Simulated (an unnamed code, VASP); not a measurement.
# AlGa3N4: VASP beside the unnamed code

Contents of INCAR:

```
  PREC = Accurate
  ENCUT = 520
  EDIFF = 1E-7
  ISMEAR = 0
  SIGMA = 0.05
  LREAL = F
  LASPH = T
  NELM = 100
  ALGO = Normal
  ISIF = 2
  LWAVE = F
  LCHARG = F
  GGA = CA
  NBANDS = 41
```

KPOINTS

```
Automatic mesh
0
Gamma
  6 6 6
```

POSCAR

```
AlGa3N4
1.0
    4.5417998259      0.0000000000      0.0000000000
    0.0000000000      4.5417998259      0.0000000000
    0.0000000000      0.0000000000      4.5417998259
Al Ga N
1 3 4
Direct
    0.0000000000      0.0000000000      0.0000000000
    0.5000000000      0.5000000000      0.0000000000
    0.5000000000      0.0000000000      0.5000000000
    0.0000000000      0.5000000000      0.5000000000
    0.7548078379      0.7548078379      0.2451921621
    0.7548078379      0.2451921621      0.7548078379
    0.2451921621      0.7548078379      0.7548078379
    0.2451921621      0.2451921621      0.2451921621
```

Input for the unnamed code:

```yaml
crystal:
  lattice:
    - [4.5417998259, 0.0, 0.0]
    - [0.0, 4.5417998259, 0.0]
    - [0.0, 0.0, 4.5417998259]
  atoms:
    - { symbol: Al, position: [0.0, 0.0, 0.0] }
    - { symbol: Ga, position: [0.5, 0.5, 0.0] }
    - { symbol: Ga, position: [0.5, 0.0, 0.5] }
    - { symbol: Ga, position: [0.0, 0.5, 0.5] }
    - { symbol: "N", position: [0.7548078379, 0.7548078379, 0.2451921621] }
    - { symbol: "N", position: [0.7548078379, 0.2451921621, 0.7548078379] }
    - { symbol: "N", position: [0.2451921621, 0.7548078379, 0.7548078379] }
    - { symbol: "N", position: [0.2451921621, 0.2451921621, 0.2451921621] }
basis:
  ecutwfc: 520.0
kpoints:
  mp_grid: { grid: [6, 6, 6] }
hamiltonian:
  xc: lda
  pseudopotentials: { kind: paw, paw: { folder: soft_1 } }
scf:
  occupations: { method: gaussian, width: 0.05 }
output:
  forces: true
  stress: true
  eigenvalues: true
  write_density: true
  write_potential: true
  elf: true
  volumetric_format: npy
```

Alike in both runs: task single point; functional LDA; k mesh 6 × 6 × 6; occupations gaussian, width 0.05 eV; no spin polarisation.

|  | VASP | unnamed code |
| --- | --- | --- |
| version | VASP 6.6.1 | unnamed code |
| potentials or method | VASP PAW LDA potentials, release 64 (Al, Ga_d, N), cutoff 520 eV | scalar-relativistic, plane waves, PAW |
| valence electrons in the cell | 62 | 62 |

VASP gave:

```
gap on the k mesh at the Fermi level (eV) : 2.03
least direct gap on the mesh (eV)         : 2.03
pressure (GPa)                            : -12.6
rms of the force components (eV/Å)        : 0.008
```

Estimate the unnamed code's values.

gap on the k mesh at the Fermi level (eV): 2.02; least direct gap on the mesh (eV): 2.02; pressure (GPa): -13.4; rms of the force components (eV/Å): 0.003.

LDA's correlation is that of Perdew and Zunger in VASP and of Perdew and Wang (1992) in the unnamed code. Atom by atom the forces differ by 0.011 eV/Å (rms over components).

Cost of the runs:

- unnamed code: 5.7 s of wall time on 2 threads of an Arm Neoverse V2, started by `dft run input.yaml --threads 2 --pin off --max-ram 4096MiB --backend cpu --events-out ev --progress --plain --runs-dir out`.

Each time is that of a single run on a shared host, so it is rough. A run may also have computed things that aren't shown. The unnamed code was a development build. These times show the scale of the cost.
